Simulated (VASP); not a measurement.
Wanted: the native input for a VASP 6.6.1 run.

```yaml
Task: single point
Functional: PBE
Potentials_or_basis: VASP PAW PBE potentials, release 64 (C)
Cutoff: 600 eV
k_mesh: 17 × 17 × 17
Occupations: fermi-dirac, width 0.1 eV
Spin: non-collinear spin, zero start, spin-orbit coupling
Starting_moments: "[[0.0, 0.0, 0.0]] μB"
Dipole_correction: no
Further_INCAR_settings: ALGO = Normal; EDIFF = 1e-06; NBANDS = 15
```

The structure of C lies in POSCAR:

```
C
1.0
    0.0000000000      1.5412318899      1.5412318899
    1.5412318899      0.0000000000      1.5412318899
    1.5412318899      1.5412318899      0.0000000000
C
1
Direct
    0.0000000000      0.0000000000      0.0000000000
```

These files were run (other wordings do the same):

INCAR

```
SYSTEM = C
  ALGO = Normal
  EDIFF = 1E-6
  ENCUT = 600
  GGA = PE
  GGA_COMPAT = .FALSE.
  ISIF = 2
  ISMEAR = -1
  LASPH = .TRUE.
  LCHARG = .FALSE.
  LORBIT = 11
  LORBMOM = .TRUE.
  LREAL = .FALSE.
  LSORBIT = .TRUE.
  LWAVE = .FALSE.
  MAGMOM = 0 0 0
  NBANDS = 15
  NELM = 200
  PREC = Accurate
  SIGMA = 0.1
```

KPOINTS

```
k-points
0
G
  17 17 17
  0 0 0
```

Potentials or basis: VASP PAW PBE potentials, release 64 (C).

Command:

```bash
$ cat potpaw_PBE.64/C/POTCAR > POTCAR
$ mpirun -np 1 vasp_ncl > vasp.out
```

It gave:

```yaml
Pressure: 0.0 GPa
Net_moment: 0.00 μB per cell
Valence_electrons_inside_the_program's_atomic_spheres: C 2.06
```

Run time: 29 s on 1 thread of Intel Xeon 8481C, on a shared host, peak memory 0.16 GiB.
